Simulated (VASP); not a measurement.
# Ag (Fm-3m) in VASP: notebook

The runs below take Ag through single point, relaxation of cell and atoms, with r2SCAN.

Everything below comes from runs of VASP 6.6.1. Logs are shortened: lines on timing, memory, paths and dates and some standing lists are left out, and cuts for length are marked.

**1. The cell of the first run**

Symmetry: Fm-3m, No. 225, cubic system. Conventional cell: a = 4.105 Å, b = 4.105 Å, c = 4.105 Å, α = 90.00°, β = 90.00°, γ = 90.00°. Ag (site symmetry m-3m) has 12 Ag at 2.90 Å within 3.8 Å.

**2. Single point, r2SCAN**

Input file POSCAR:

```
Ag
1.0
    2.0526341555      2.0526341555      0.0000000000
   -2.0526341555      2.0526341555      0.0000000000
    0.0000000000      2.0526341555      2.0526341555
Ag
1
Direct
    0.0000000000      0.0000000000      0.0000000000
```

Input file INCAR.step1:

```
SYSTEM = Ag
PREC = Accurate ; ENCUT = 550
ISMEAR = -1 ; SIGMA = 0.08
LREAL = .FALSE. ; LASPH = .TRUE.
NELM = 120 ; NBANDS = 12
GGA = PE ; ALGO = Normal
EDIFF = 1E-5 ; LWAVE = .TRUE.
LCHARG = .FALSE. ; GGA_COMPAT = .FALSE.
```

Input file INCAR.step2:

```
SYSTEM = Ag
PREC = Accurate ; ENCUT = 550
EDIFF = 1E-6 ; ISMEAR = -1
SIGMA = 0.08 ; LREAL = .FALSE.
LASPH = .TRUE. ; NELM = 120
ALGO = Normal ; ISIF = 2
LWAVE = .FALSE. ; LCHARG = .TRUE.
METAGGA = R2SCAN ; LMIXTAU = .TRUE.
LELF = .TRUE. ; LVHAR = .TRUE.
NBANDS = 12 ; ISTART = 1
GGA_COMPAT = .FALSE.
```

Input file KPOINTS:

```
Automatic mesh
0
G
  14 14 14
  0 0 0
```

Potentials or basis: VASP PAW PBE potentials, release 64 (Ag).

Started as:

```
$ cat potpaw_PBE.64/Ag/POTCAR > POTCAR
$ cp INCAR.step1 INCAR
$ mpirun -np 1 vasp_std > vasp.out
$ cp INCAR.step2 INCAR
$ mpirun -np 1 vasp_std > vasp.out
```

OUTCAR:

```text
SYSTEM = Ag
   PREC = Accurate
   ENCUT = 550
   EDIFF = 1E-6
   ISMEAR = -1
   LREAL = .FALSE.
   LASPH = .TRUE.
   NELM = 120
   ISIF = 2
   METAGGA = R2SCAN
   ISTART = 1

 ion  position               nearest neighbor table
   1  0.000  0.000  0.000-

  LATTYP: Found a face centered cubic cell.
 ALAT       =     4.1052683110

  Lattice vectors:

 A1 = (   0.0000000000,   2.0526341555,   2.0526341555)
 A2 = (   2.0526341555,   0.0000000000,   2.0526341555)
 A3 = (   2.0526341555,   2.0526341555,   0.0000000000)

Analysis of symmetry for initial positions (statically):
=====================================================================
 Subroutine PRICEL returns:
 Original cell was already a primitive cell.

 Routine SETGRP: Setting up the symmetry group for a
 face centered cubic supercell.

 Subroutine GETGRP returns: Found 48 space group operations
 (whereof 48 operations were pure point group operations)
 out of a pool of 48 trial point group operations.

The static configuration has the point symmetry O_h .

Analysis of symmetry for dynamics (positions and initial velocities):
=====================================================================
 Subroutine PRICEL returns:
 Original cell was already a primitive cell.

 Routine SETGRP: Setting up the symmetry group for a
 face centered cubic supercell.

 Subroutine GETGRP returns: Found 48 space group operations
 (whereof 48 operations were pure point group operations)
 out of a pool of 48 trial point group operations.

The dynamic configuration has the point symmetry O_h .

 Subroutine INISYM returns: Found 48 space group operations
 (whereof 48 operations are pure point group operations),
 and found     1 'primitive' translations

----------------------------------------------------------------------------------------

                                     Primitive cell

  volume of cell :      17.2968

  direct lattice vectors                    reciprocal lattice vectors
     2.052634155  2.052634155  0.000000000     0.243589438  0.243589438 -0.243589438
    -2.052634155  2.052634155  0.000000000    -0.243589438  0.243589438 -0.243589438
     0.000000000  2.052634155  2.052634155     0.000000000  0.000000000  0.487178876

  length of vectors
     2.902863061  2.902863061  2.902863061     0.421909283  0.421909283  0.487178876

  position of ions in fractional coordinates (direct lattice)
     0.000000000  0.000000000  0.000000000

  ion indices of the primitive-cell ions
   primitive index   ion index
                 1           1

----------------------------------------------------------------------------------------

 KPOINTS: Automatic mesh

Automatic generation of k-mesh.
 Grid dimensions read from file:
 generate k-points for:   14   14   14

 Generating k-lattice:

  Cartesian coordinates                     Fractional coordinates (reciprocal lattice)
     0.017399246  0.017399246 -0.017399246     0.071428571  0.000000000  0.000000000
    -0.017399246  0.017399246 -0.017399246     0.000000000  0.071428571  0.000000000
     0.000000000  0.000000000  0.034798491     0.000000000  0.000000000  0.071428571

  Length of vectors
     0.030136377  0.030136377  0.034798491

  Shift w.r.t. Gamma in fractional coordinates (k-lattice)
     0.000000000  0.000000000  0.000000000

 Subroutine IBZKPT returns following result:
 ===========================================

 Found    104 irreducible k-points:

 Following reciprocal coordinates:
            Coordinates               Weight
  0.000000  0.000000  0.000000      1.000000
  0.071429  0.000000  0.000000      8.000000
  0.142857  0.000000  0.000000      8.000000
  0.214286  0.000000  0.000000      8.000000
  0.285714  0.000000  0.000000      8.000000
  0.357143  0.000000  0.000000      8.000000
[... 16 lines left out ...]
  0.214286  0.142857  0.000000     24.000000
  0.285714  0.142857  0.000000     24.000000
 [... further k-points ...]
   k-points           NKPTS =    104   k-points in BZ     NKDIM =    104   number of bands    NBANDS=     12
   number of dos      NEDOS =    301   number of ions     NIONS =      1
   total plane-waves  NPLWV =  13824
   dimension x,y,z NGX =    24 NGY =   24 NGZ =   24
   dimension x,y,z NGXF=    48 NGYF=   48 NGZF=   48
   ions per type =               1
   NGX,Y,Z   is equivalent  to a cutoff of  13.74, 13.74, 13.74 a.u.
   NGXF,Y,Z  is equivalent  to a cutoff of  27.49, 27.49, 27.49 a.u.
 SYSTEM =  Ag
   PREC   = accura    normal or accurate (medium, high low for compatibility)
   ISTART =      1    job   : 0-new  1-cont  2-samecut
   ICHARG =      0    charge: 1-file 2-atom 10-const
   ISPIN  =      1    spin polarized calculation?
   LNONCOLLINEAR =      F non collinear calculations
   LSORBIT =      F    spin-orbit coupling
   LASPH  =      T    aspherical Exc in radial PAW
   ENCUT  =  550.0 eV  40.42 Ry    6.36 a.u.   5.55  5.55  5.55*2*pi/ulx,y,z
   NELM   =    120;   NELMIN=  2; NELMDL=  0     # of ELM steps
   EDIFF  = 0.1E-05   stopping-criterion for ELM
   LREAL  =      F    real-space projection
[... 7 lines left out ...]
   TEBEG  =    0.0;   TEEND  =   0.0 temperature during run
   PSTRESS=    0.0 pullay stress
   NELECT =      11.0000    total number of electrons
   NUPDOWN=      -1.0000    fix difference up-down
   EMIN   =  10.00;   EMAX   =-10.00  energy-range for DOS
   EFERMI =   0.00;   METHOD = LEGACY
   ISMEAR =    -1;   SIGMA  =   0.08  broadening in eV -4-tet -1-fermi 0-gaus
   EFERMI_NEDOS =   21; number of points for ismear=-14 and -15
   IALGO  =     38    algorithm
   IMIX   =      4    mixing-type and parameters
     AMIX     =   0.40;   BMIX     =  1.00
     AMIX_MAG =   1.60;   BMIX_MAG =  1.00
  volume/ion in A,a.u.               =      17.30       116.72
  Fermi-wavevector in a.u.,A,eV,Ry     =   1.407832  2.660417 26.966625  1.981991
  Thomas-Fermi vector in A             =   2.530051
   LORBIT       =      0    0 simple, 1 ext, 2 COOP (PROOUT), +10 PAW based schemes
   METAGGA = R2SCAN    functional components
   LHFCALC =     F    Hartree Fock is set to
   AEXX    =    0.0000 exact exchange contribution
   IVDW    =     0    specifies the selected vdW correction
   LEPSILON=     F    determine dielectric tensor
   LRPA    =     F    only Hartree local field effects (RPA)
 non-spin polarized calculation
  energy-cutoff  :      550.00
  volume of cell :       17.30
 maximum number of plane-waves:       531
 NGX is ok and might be reduce to    24

 number of electron      10.9999999 magnetization

 Free energy of the ion-electron system (eV)
  ---------------------------------------------------
  ext. energy  EPLUGINS =         0.00000000
  ---------------------------------------------------
  free energy    TOTEN  =       -21.35958603 eV

  energy without entropy =      -21.35377248  energy(sigma->0) =      -21.35667926

 E-fermi :   8.1732     XC(G=0): -12.8686

 val. band max:        7.9642405672   @ k =  -0.4286   0.3571   0.0000
 cond. band min:       8.2076324032   @ k =   0.5000   0.0714   0.0000
 fundamental gap:      0.2433918360
 Fermi energy:         8.1731625525

 k-point     1 :       0.0000    0.0000    0.0000
  band No.  band energies     occupation
      1       0.3846      2.00000
      2       3.1480      2.00000
      3       3.1480      2.00000
      4       3.1480      2.00000
      5       4.1664      2.00000
      6       4.1664      2.00000
      7      24.8536      0.00000
      8      28.4915      0.00000
      9      28.4915      0.00000
     10      28.4915      0.00000
     11      33.4138      0.00000
     12      34.3731      0.00000

 k-point     2 :       0.0714    0.0000    0.0000
  band No.  band energies     occupation
      1       0.5470      2.00000
      2       3.1130      2.00000
      3       3.1917      2.00000
      4       3.1917      2.00000
      5       4.1504      2.00000
      6       4.1504      2.00000
      7      24.8493      0.00000
      8      27.1752      0.00000
      9      28.5417      0.00000
     10      28.5417      0.00000
     11      33.2642      0.00000
     12      34.2130      0.00000

 k-point     3 :       0.1429    0.0000    0.0000
  band No.  band energies     occupation
      1       0.9968      2.00000
      2       3.0573      2.00000
      3       3.2920      2.00000
      4       3.2920      2.00000
      5       4.1330      2.00000
      6       4.1330      2.00000
      7      23.7628      0.00000
      8      25.8449      0.00000
      9      28.6314      0.00000
     10      28.6314      0.00000
     11      32.1531      0.00000
     12      33.5997      0.00000
[... 286 lines left out ...]
 k-point    23 :       0.2143    0.1429    0.0000
  band No.  band energies     occupation
      1       2.2121      2.00000
      2       2.9325      2.00000
      3       3.4142      2.00000
      4       3.5977      2.00000
      5       3.9483      2.00000
      6       5.2994      2.00000
      7      19.6357      0.00000
      8      22.0913      0.00000
      9      27.3197      0.00000
     10      29.6180      0.00000
     11      30.0360      0.00000
     12      32.5963      0.00000

 k-point    24 :       0.2857    0.1429    0.0000
  band No.  band energies     occupation
      1       2.1436      2.00000
      2       3.0907      2.00000
      3       3.4950      2.00000
      4       3.6796      2.00000
      5       4.2697      2.00000
      6       6.2992      2.00000
      7      16.8387      0.00000
      8      21.8609      0.00000
      9      26.1914      0.00000
     10      28.1967      0.00000
     11      31.0303      0.00000
     12      32.7851      0.00000

 [... further k-points ...]
[... 5 lines left out ...]
  --------------------------------------------------------------------------------------
  -------------------------------------------------------------------------------------
  Total        0.0079985      0.0079985      0.0079985     -0.0000000     -0.0000000      0.0000000
  in kB        0.7408946      0.7408946      0.7408946     -0.0000000     -0.0000000      0.0000000
  external PRESSURE =       0.7408946 kB  Pullay stress =       0.0000000 kB

 VOLUME and BASIS-vectors are now :
 -----------------------------------------------------------------------------
  energy-cutoff  :      550.00
  volume of cell :       17.30
      direct lattice vectors                 reciprocal lattice vectors
     2.052634155  2.052634155  0.000000000     0.243589438  0.243589438 -0.243589438
    -2.052634155  2.052634155  0.000000000    -0.243589438  0.243589438 -0.243589438
     0.000000000  2.052634155  2.052634155     0.000000000  0.000000000  0.487178876

 POSITION                                       TOTAL-FORCE (eV/Angst)
 -----------------------------------------------------------------------------------
      0.00000      0.00000      0.00000         0.000000      0.000000      0.000000
 -----------------------------------------------------------------------------------
    total drift:                                0.000000     -0.000000     -0.000000

  FREE ENERGIE OF THE ION-ELECTRON SYSTEM (eV)
  ---------------------------------------------------
  free  energy   TOTEN  =       -21.3595860298 eV

  energy  without entropy=      -21.3537724819  energy(sigma->0) =      -21.35667926
```

It took 57 s on 1 thread of Intel Xeon 8481C, shared host; peak memory 0.16 GiB.

Results:

```yaml
Free_energy: -21.3596 eV
Pressure: 0.1 GPa
Band_gap_on_the_k_mesh: zero (an odd number of electrons rules out a gap without spin polarisation)
```

Caveat: the PAW data sets were made with another functional, which shifts forces and pressure a little.

**3. Relaxation of cell and atoms, r2SCAN**

This run uses another cell than the first one, of 17.05 Å³/atom.

Input file POSCAR:

```
Ag
1.0
    2.0427500000      2.0427500000      0.0000000000
   -2.0427500000      2.0427500000      0.0000000000
    0.0000000000      2.0427500000      2.0427500000
Ag
1
Direct
    0.0000000000      0.0000000000      0.0000000000
```

Input file INCAR.step1:

```
ALGO = Normal ; EDIFF = 1E-5
EDIFFG = -0.005 ; ENCUT = 550
GGA = PE ; GGA_COMPAT = F
IBRION = 2 ; ISIF = 3
ISMEAR = -1 ; LASPH = T
LCHARG = F ; LREAL = F
LWAVE = T ; NELM = 120
NELMIN = 4 ; NSW = 100
PREC = Accurate ; SIGMA = 0.08
```

Input file INCAR.step2:

```
ALGO = Normal ; EDIFF = 1E-7
EDIFFG = -0.002 ; ENCUT = 550
GGA_COMPAT = F ; IBRION = 2
ISIF = 3 ; ISMEAR = -1
ISTART = 1 ; LASPH = T
LCHARG = F ; LMIXTAU = T
LREAL = F ; LWAVE = F
METAGGA = R2SCAN ; NELM = 120
NELMIN = 4 ; NSW = 100
PREC = Accurate ; SIGMA = 0.08
```

Input file KPOINTS:

```
k-points
0
Gamma
  14 14 14
```

Potentials or basis: VASP PAW PBE potentials, release 64 (Ag).

Started as:

```
$ cat potpaw_PBE.64/Ag/POTCAR > POTCAR
$ cp INCAR.step1 INCAR
$ mpirun -np 1 vasp_std > vasp.out
$ cp INCAR.step2 INCAR
$ mpirun -np 1 vasp_std > vasp.out
```

Run time: 3.2 min. Hardware: 1 thread of Intel Xeon 8481C, shared host; peak memory 0.17 GiB.

It converged, with:

| Item | Value |
| --- | --- |
| Free energy | -21.3594 eV |
| Relaxed volume | 17.31 Å³/atom |
| Relaxed cell | a = 2.903 Å, b = 2.903 Å, c = 2.903 Å, α = 60.00°, β = 60.00°, γ = 90.00° |
| Space group after relaxing (to 0.1 Å) | Fm-3m (No. 225) |
| Energy gained by relaxing | 1.3 meV/atom |
| Ionic steps | 3 |
| Pressure after relaxing | 0.0 GPa |
| Band gap on the k mesh | zero (an odd number of electrons rules out a gap without spin polarisation) |

Step by step:
```
step  energy change (eV)  largest force (eV/Å)  pressure (GPa)  volume (Å³)
   1              0.0000                0.0000            1.64        17.05
   2             -0.0007                0.0000           -0.99        17.48
   3             -0.0013                0.0000            0.01        17.31
```

Final structure:
```xyz
1
Lattice="2.0530 2.0530 0.0000 -2.0530 2.0530 0.0000 0.0000 2.0530 2.0530" Properties=species:S:1:pos:R:3 pbc="T T T"
Ag    0.0000    2.0530    2.0530
```

Levels at points of the mesh, in eV from the Fermi level:
```
           k point  band 3  band 4  band 5  band 6  band 7  band 8  band 9
(0.00, 0.00, 0.00)   -5.02   -5.02   -4.01   -4.01   16.68   20.31   20.31
(0.50, 0.00, 0.00)   -5.05   -3.21   -3.21   -0.23    3.69   15.92   18.51
(0.50, 0.50, 0.00)   -3.25   -3.00   -3.00    1.80    6.92   11.12   11.12
```

Caveat: the PAW data sets were made with another functional, which shifts forces and pressure a little. Zero-point motion and thermal expansion aren't in these numbers.

The gap in the log of VASP goes by the Fermi energy; the results here count the filled bands.